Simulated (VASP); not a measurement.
# In2SbAs (P1) in VASP: a series of runs

Runs on In2SbAs. Level: PBEsol. Tasks: single point.

Program: VASP 6.6.1. These are calculated values, not measurements. Logs are shortened: lines on timing, memory, paths and dates and some standing lists are left out, and cuts for length are marked.

## 1. The cell of the first run

The typed cell holds 16 atoms: a = 8.973 Å, b = 8.973 Å, c = 6.339 Å, α = 90.00°, β = 90.00°, γ = 90.00°.

## 2. Single point, PBEsol

Contents of INCAR:

```
SYSTEM = In2SbAs
PREC = Accurate
ENCUT = 520
EDIFF = 1E-6
ISMEAR = -1
SIGMA = 0.039
LREAL = Auto
LASPH = .TRUE.
NELM = 100
ALGO = Normal
ISIF = 2
LWAVE = .FALSE.
LCHARG = .FALSE.
GGA = PS
NBANDS = 86
```

Contents of KPOINTS:

```
Automatic mesh
0
G
  2 2 2
  0 0 0
```

Contents of POSCAR:

```
In2SbAs
1.0
    8.9730790000      0.0000000000      0.0000000000
    0.0000000000      8.9730790000      0.0000000000
    0.0000000000      0.0000000000      6.3389450000
As In Sb
4 8 4
Direct
    0.0007174795      0.0018325928     -0.0014065432
    0.0013415685      0.5026035099     -0.0021445209
    0.4981889717      0.0022452717     -0.0030296840
    0.4994823962      0.5000966781      0.0008656015
   -0.0010338703      0.2506868601      0.7675674738
    0.2475431232     -0.0007325245      0.2321304255
    0.0001102186      0.7508405977      0.7651183280
    0.2493945501      0.4964509952      0.2316923400
    0.5033284562      0.2495862346      0.7671465835
    0.7509927194     -0.0009746933      0.2325246551
    0.5010125287      0.7509164914      0.7706223985
    0.7483403411      0.4981798333      0.2316323931
    0.2514110262      0.2487252146      0.5006992488
    0.2505736325      0.7520547852      0.5020496313
    0.7496771175      0.2492936928      0.5008235598
    0.7480587210      0.7512666499      0.5020909631
```

Potentials or basis: VASP PAW PBE potentials, release 64 (As, In_d, Sb).

Started as:

```
> cat potpaw_PBE.64/As/POTCAR potpaw_PBE.64/In_d/POTCAR potpaw_PBE.64/Sb/POTCAR > POTCAR
> mpirun -np 1 vasp_std > vasp.out
```

OUTCAR:

```text
SYSTEM = In2SbAs
   PREC = Accurate
   ENCUT = 520
   EDIFF = 1E-6
   ISMEAR = -1
   LREAL = Auto
   LASPH = .TRUE.
   NELM = 100
   ISIF = 2
   GGA = PS

 ion  position               nearest neighbor table
   1  0.001  0.002  0.999-   6 2.66   5 2.67  10 2.69   7 2.69
   2  0.001  0.503  0.998-   7 2.67   8 2.67   5 2.69  12 2.71
   3  0.498  0.002  0.997-   9 2.66  11 2.67   6 2.70  10 2.72
   4  0.499  0.500  0.001-  12 2.67   8 2.68  11 2.68   9 2.69
   5  0.999  0.251  0.768-   1 2.67   2 2.69  15 2.80  13 2.83
   6  0.248  0.999  0.232-   1 2.66   3 2.70  14 2.80  13 2.81
[... 8 lines left out ...]
  15  0.750  0.249  0.501-   9 2.78   5 2.80  12 2.81  10 2.82
  16  0.748  0.751  0.502-  11 2.79  10 2.80   7 2.81  12 2.85

  LATTYP: Found a simple tetragonal cell.
 ALAT       =     8.9730790000
 C/A-ratio  =     0.7064403423

  Lattice vectors:

 A1 = (   8.9730790000,   0.0000000000,   0.0000000000)
 A2 = (   0.0000000000,   8.9730790000,   0.0000000000)
 A3 = (   0.0000000000,   0.0000000000,   6.3389450000)

Analysis of symmetry for initial positions (statically):
=====================================================================
 Subroutine PRICEL returns:
 Original cell was already a primitive cell.

 Routine SETGRP: Setting up the symmetry group for a
 simple tetragonal supercell.

 Subroutine GETGRP returns: Found  1 space group operations
 (whereof  1 operations were pure point group operations)
 out of a pool of 16 trial point group operations.

The static configuration has the point symmetry C_1 .

Analysis of symmetry for dynamics (positions and initial velocities):
=====================================================================
 Subroutine PRICEL returns:
 Original cell was already a primitive cell.

 Routine SETGRP: Setting up the symmetry group for a
 simple tetragonal supercell.

 Subroutine GETGRP returns: Found  1 space group operations
 (whereof  1 operations were pure point group operations)
 out of a pool of 16 trial point group operations.

The dynamic configuration has the point symmetry C_1 .

 Subroutine INISYM returns: Found  1 space group operations
 (whereof  1 operations are pure point group operations),
 and found     1 'primitive' translations

----------------------------------------------------------------------------------------

                                     Primitive cell

  volume of cell :     510.3874

  direct lattice vectors                    reciprocal lattice vectors
     8.973079000  0.000000000  0.000000000     0.111444466  0.000000000  0.000000000
     0.000000000  8.973079000  0.000000000     0.000000000  0.111444466  0.000000000
     0.000000000  0.000000000  6.338945000     0.000000000  0.000000000  0.157754958

  length of vectors
     8.973079000  8.973079000  6.338945000     0.111444466  0.111444466  0.157754958

  position of ions in fractional coordinates (direct lattice)
     0.000717479  0.001832593  0.998593457
     0.001341569  0.502603510  0.997855479
     0.498188972  0.002245272  0.996970316
     0.499482396  0.500096678  0.000865602
     0.998966130  0.250686860  0.767567474
     0.247543123  0.999267475  0.232130426
[... 8 lines left out ...]
     0.749677117  0.249293693  0.500823560
     0.748058721  0.751266650  0.502090963

  ion indices of the primitive-cell ions
   primitive index   ion index
                 1           1
                 2           2
                 3           3
                 4           4
                 5           5
                 6           6
[... 8 lines left out ...]
                15          15
                16          16

----------------------------------------------------------------------------------------

 KPOINTS: Automatic mesh

Automatic generation of k-mesh.
 Grid dimensions read from file:
 generate k-points for:    2    2    2

 Generating k-lattice:

  Cartesian coordinates                     Fractional coordinates (reciprocal lattice)
     0.055722233  0.000000000  0.000000000     0.500000000  0.000000000  0.000000000
     0.000000000  0.055722233  0.000000000     0.000000000  0.500000000  0.000000000
     0.000000000  0.000000000  0.078877479     0.000000000  0.000000000  0.500000000

  Length of vectors
     0.055722233  0.055722233  0.078877479

  Shift w.r.t. Gamma in fractional coordinates (k-lattice)
     0.000000000  0.000000000  0.000000000

 Subroutine IBZKPT returns following result:
 ===========================================

 Found      8 irreducible k-points:

 Following reciprocal coordinates:
            Coordinates               Weight
  0.000000  0.000000  0.000000      1.000000
  0.500000  0.000000  0.000000      1.000000
  0.000000  0.500000  0.000000      1.000000
  0.500000  0.500000  0.000000      1.000000
  0.000000  0.000000  0.500000      1.000000
  0.500000  0.000000  0.500000      1.000000
  0.000000  0.500000  0.500000      1.000000
  0.500000  0.500000  0.500000      1.000000
   k-points           NKPTS =      8   k-points in BZ     NKDIM =      8   number of bands    NBANDS=     86
   number of dos      NEDOS =    301   number of ions     NIONS =     16
   total plane-waves  NPLWV = 235200
   dimension x,y,z NGX =    70 NGY =   70 NGZ =   48
   dimension x,y,z NGXF=   140 NGYF=  140 NGZF=   96
   ions per type =               4   8   4
   NGX,Y,Z   is equivalent  to a cutoff of  12.97, 12.97, 12.59 a.u.
   NGXF,Y,Z  is equivalent  to a cutoff of  25.94, 25.94, 25.18 a.u.
 SYSTEM =  In2SbAs
   PREC   = accura    normal or accurate (medium, high low for compatibility)
   ISTART =      0    job   : 0-new  1-cont  2-samecut
   ICHARG =      2    charge: 1-file 2-atom 10-const
   ISPIN  =      1    spin polarized calculation?
   LNONCOLLINEAR =      F non collinear calculations
   LSORBIT =      F    spin-orbit coupling
   LASPH  =      T    aspherical Exc in radial PAW
   ENCUT  =  520.0 eV  38.22 Ry    6.18 a.u.  16.68 16.68 11.79*2*pi/ulx,y,z
   NELM   =    100;   NELMIN=  2; NELMDL= -5     # of ELM steps
   EDIFF  = 0.1E-05   stopping-criterion for ELM
   LREAL  =      T    real-space projection
   EDIFFG = 0.1E-04   stopping-criterion for IOM
   NSW    =      0    number of steps for IOM
   IBRION =     -1    ionic relax: 0-MD 1-quasi-New 2-CG
   NFREE  =      0    steps in history (QN), initial steepest desc. (CG)
   ISIF   =      2    stress and relaxation
   ISYM   =      2    0-nonsym 1-usesym 2-fastsym
   POTIM  = 0.5000    time-step for ionic-motion
   TEBEG  =    0.0;   TEEND  =   0.0 temperature during run
   PSTRESS=    0.0 pullay stress
   NELECT =     144.0000    total number of electrons
   NUPDOWN=      -1.0000    fix difference up-down
   EMIN   =  10.00;   EMAX   =-10.00  energy-range for DOS
   EFERMI =   0.00;   METHOD = LEGACY
   ISMEAR =    -1;   SIGMA  =   0.04  broadening in eV -4-tet -1-fermi 0-gaus
   EFERMI_NEDOS =   21; number of points for ismear=-14 and -15
   IALGO  =     38    algorithm
   IMIX   =      4    mixing-type and parameters
     AMIX     =   0.40;   BMIX     =  1.00
     AMIX_MAG =   1.60;   BMIX_MAG =  1.00
  volume/ion in A,a.u.               =      31.90       215.27
  Fermi-wavevector in a.u.,A,eV,Ry     =   1.073731  2.029058 15.686146  1.152899
  Thomas-Fermi vector in A             =   2.209539
   LORBIT       =      0    0 simple, 1 ext, 2 COOP (PROOUT), +10 PAW based schemes
   GGA     = PS    functional components
   LHFCALC =     F    Hartree Fock is set to
   AEXX    =    0.0000 exact exchange contribution
   IVDW    =     0    specifies the selected vdW correction
   LEPSILON=     F    determine dielectric tensor
   LRPA    =     F    only Hartree local field effects (RPA)
 non-spin polarized calculation
  energy-cutoff  :      520.00
  volume of cell :      510.39
 maximum number of plane-waves:     13795
 NGX is ok and might be reduce to    70
   NGX = 33   NGY = 33   NGZ = 23

 number of electron     143.9999971 magnetization

 Free energy of the ion-electron system (eV)
  ---------------------------------------------------
  ext. energy  EPLUGINS =         0.00000000
  ---------------------------------------------------
  free energy    TOTEN  =       -63.98996035 eV

  energy without entropy =      -63.97015061  energy(sigma->0) =      -63.98005548

 E-fermi :   4.4210     XC(G=0):  -8.9097

 val. band max:        4.4066211911   @ k =   0.0000   0.0000   0.0000
 cond. band min:       4.4264010021   @ k =   0.0000   0.0000   0.0000
 fundamental gap:      0.0197798110
 Fermi energy:         4.4209882948

 k-point     1 :       0.0000    0.0000    0.0000
  band No.  band energies     occupation
      1     -10.1690      2.00000
      2     -10.1482      2.00000
      3     -10.1315      2.00000
      4     -10.1273      2.00000
      5     -10.1251      2.00000
      6     -10.0865      2.00000
[... 76 lines left out ...]
     83       6.9166      0.00000
     84       7.7009      0.00000

 k-point     2 :       0.5000    0.0000    0.0000
  band No.  band energies     occupation
      1     -10.1525      2.00000
      2     -10.1481      2.00000
      3     -10.1399      2.00000
      4     -10.1321      2.00000
      5     -10.1111      2.00000
      6     -10.0993      2.00000
[... 511 lines left out ...]
     83       7.9307      0.00000
     84       7.9839      0.00000

 k-point     8 :       0.5000    0.5000    0.5000
  band No.  band energies     occupation
      1     -10.1348      2.00000
      2     -10.1320      2.00000
      3     -10.1301      2.00000
      4     -10.1225      2.00000
      5     -10.0919      2.00000
      6     -10.0810      2.00000
[... 76 lines left out ...]
     83       8.6808      0.00000
     84       8.7219      0.00000
 [bands above 84 left out]

------------------------ aborting loop because EDIFF is reached ----------------------------------------

  FORCE on cell =-STRESS in cart. coord.  units (eV):
  Direction    XX          YY          ZZ          XY          YZ          ZX
  --------------------------------------------------------------------------------------
  -------------------------------------------------------------------------------------
  Total       -0.9953934     -1.2787350     -2.7749838     -0.0043180     -0.8600278     -0.0713829
  in kB       -3.1246789     -4.0141276     -8.7110612     -0.0135549     -2.6997471     -0.2240809
  external PRESSURE =      -5.2832892 kB  Pullay stress =       0.0000000 kB

 VOLUME and BASIS-vectors are now :
 -----------------------------------------------------------------------------
  energy-cutoff  :      520.00
  volume of cell :      510.39
      direct lattice vectors                 reciprocal lattice vectors
     8.973079000  0.000000000  0.000000000     0.111444466  0.000000000  0.000000000
     0.000000000  8.973079000  0.000000000     0.000000000  0.111444466  0.000000000
     0.000000000  0.000000000  6.338945000     0.000000000  0.000000000  0.157754958

 POSITION                                       TOTAL-FORCE (eV/Angst)
 -----------------------------------------------------------------------------------
      0.00644      0.01644      6.33003        -0.116380     -0.086477      0.010431
      0.01204      4.50990      6.32535        -0.153078     -0.099033      0.084038
      4.47029      0.02015      6.31974         0.099953     -0.091809      0.248232
      4.48190      4.48741      0.00549         0.001008     -0.015005     -0.062224
      8.96380      2.24943      4.86557         0.102090      0.082008     -0.061404
      2.22122      8.96651      1.47146         0.121652      0.042992      0.004453
[... 8 lines left out ...]
      6.72691      2.23693      3.17469         0.112062      0.010340     -0.115180
      6.71239      6.74117      3.18273         0.087276     -0.153744     -0.125250
 -----------------------------------------------------------------------------------
    total drift:                                0.005514     -0.016098     -0.000661

  FREE ENERGIE OF THE ION-ELECTRON SYSTEM (eV)
  ---------------------------------------------------
  free  energy   TOTEN  =       -63.9899603511 eV

  energy  without entropy=      -63.9701506050  energy(sigma->0) =      -63.98005548
```

It took 7.2 min on 1 thread of Intel Xeon Platinum 8559C (Emerald Rapids), shared host; peak memory 0.63 GiB.

What came out:

| Item | Value |
| --- | --- |
| Free energy | -63.9900 eV |
| Pressure | -0.5 GPa |
| Largest force | 0.283 eV/Å |
| Band gap on the k mesh | 0.02 eV |

Forces on the atoms (eV/Å):
```
As  -0.116 -0.086  0.010
As  -0.153 -0.099  0.084
As   0.100 -0.092  0.248
As   0.001 -0.015 -0.062
In   0.102  0.082 -0.061
In   0.122  0.043  0.004
In  -0.022  0.065 -0.015
In   0.000  0.216  0.166
In  -0.189  0.101 -0.023
In  -0.102  0.027 -0.073
In  -0.083 -0.003 -0.040
In   0.137  0.128  0.071
Sb  -0.050  0.012  0.064
Sb   0.054 -0.235 -0.134
Sb   0.112  0.010 -0.115
Sb   0.087 -0.154 -0.125
```

Caveat: the k points lie up to 0.50 Å⁻¹ apart; the atoms stand as in a frame of molecular dynamics; semilocal functionals underestimate gaps, and a narrow one can read as zero; the PAW data sets were made with another functional, which shifts forces and pressure a little; spin-orbit coupling is left out, which moves the levels of the heavy elements.

## 3. Single point, PBEsol

This run uses another cell than the first one, of 32.02 Å³/atom.

Contents of INCAR:

```
SYSTEM = In2SbAs
PREC = Accurate
ENCUT = 520
EDIFF = 1E-7
ISMEAR = -1
SIGMA = 0.039
LREAL = Auto
LASPH = .True.
NELM = 80
ALGO = Normal
ISIF = 2
LWAVE = .False.
LCHARG = .False.
GGA = PS
NBANDS = 86
```

Contents of KPOINTS:

```
regular mesh
0
Gamma
  2 2 2
  0 0 0
```

Contents of POSCAR:

```
In2SbAs
1.0
    8.9842020000      0.0000000000      0.0000000000
    0.0000000000      8.9842020000      0.0000000000
    0.0000000000      0.0000000000      6.3468020000
As In Sb
4 8 4
Direct
    0.0002248391      0.0029585265     -0.0020777393
    0.0031986146      0.5050193662     -0.0037765476
    0.4971800500      0.0042274205     -0.0063769123
    0.4986834668      0.4995165959      0.0013502863
   -0.0023655969      0.2516292488      0.7682382403
    0.2451495414     -0.0023728318      0.2319714716
    0.0000018922      0.7516103267      0.7622812245
    0.2494270498      0.4925803093      0.2313733751
    0.5071747051      0.2490981392      0.7681857729
    0.7522124948     -0.0023080514      0.2309843603
    0.5016050396      0.7521320202      0.7737780381
    0.7466302516      0.4962209220      0.2303441954
    0.2524081716      0.2484724854      0.5016561096
    0.2514222187      0.7546934052      0.5044022171
    0.7496412035      0.2486100602      0.5013795924
    0.7459424888      0.7529101639      0.5040478654
```

Potentials or basis: VASP PAW PBE potentials, release 64 (As, In_d, Sb).

Started as:

```
> cat potpaw_PBE.64/As/POTCAR potpaw_PBE.64/In_d/POTCAR potpaw_PBE.64/Sb/POTCAR > POTCAR
> mpirun -np 1 vasp_std > vasp.out
```

Wall time 8 min (1 thread of Intel Xeon Platinum 8559C (Emerald Rapids), shared host); peak memory 0.63 GiB.

The run converged. Its results:

```
Free energy            : -63.9026 eV
Pressure               : -0.6 GPa
Largest force          : 0.580 eV/Å
Band gap on the k mesh : 0.05 eV
```

Forces in eV/Å, atoms in the order of the input:
```
As  -0.115 -0.134 -0.025
As  -0.303 -0.176  0.159
As   0.123 -0.201  0.530
As   0.014  0.032 -0.107
In   0.222  0.135 -0.097
In   0.238  0.199 -0.026
In  -0.053  0.111  0.018
In  -0.014  0.416  0.272
In  -0.378  0.217 -0.133
In  -0.235  0.093 -0.077
In  -0.167 -0.058 -0.056
In   0.276  0.273  0.124
Sb  -0.061 -0.088  0.151
Sb   0.080 -0.493 -0.238
Sb   0.204 -0.004 -0.243
Sb   0.169 -0.322 -0.251
```

Stress tensor (GPa, compression positive):
```
-0.38 -0.01 -0.06
-0.01 -0.53 -0.53
-0.06 -0.53 -0.97
```

Levels at points of the mesh, in eV from the valence-band top:
```csv
k point,band 70,band 71,band 72,band 73,band 74,band 75
"(0.00, 0.00, 0.00)",-0.63,-0.09,0.00,0.05,1.16,1.43
"(0.50, 0.00, 0.00)",-1.08,-0.21,-0.17,1.09,1.15,1.95
"(0.00, 0.50, 0.00)",-1.10,-0.24,-0.20,1.15,1.16,1.92
"(0.50, 0.50, 0.00)",-1.35,-1.31,-1.29,1.73,1.74,1.80
"(0.00, 0.00, 0.50)",-0.93,-0.63,-0.54,0.12,0.17,0.86
"(0.50, 0.00, 0.50)",-1.33,-0.82,-0.77,1.28,1.33,1.86
"(0.00, 0.50, 0.50)",-1.29,-0.87,-0.84,1.29,1.34,1.88
"(0.50, 0.50, 0.50)",-0.95,-0.90,-0.88,1.87,1.90,1.92
```

Caveat: the k points lie up to 0.49 Å⁻¹ apart; the atoms stand as in a frame of molecular dynamics; semilocal functionals underestimate gaps, and a narrow one can read as zero; the PAW data sets were made with another functional, which shifts forces and pressure a little; spin-orbit coupling is left out, which moves the levels of the heavy elements. A k mesh can miss the band edges.
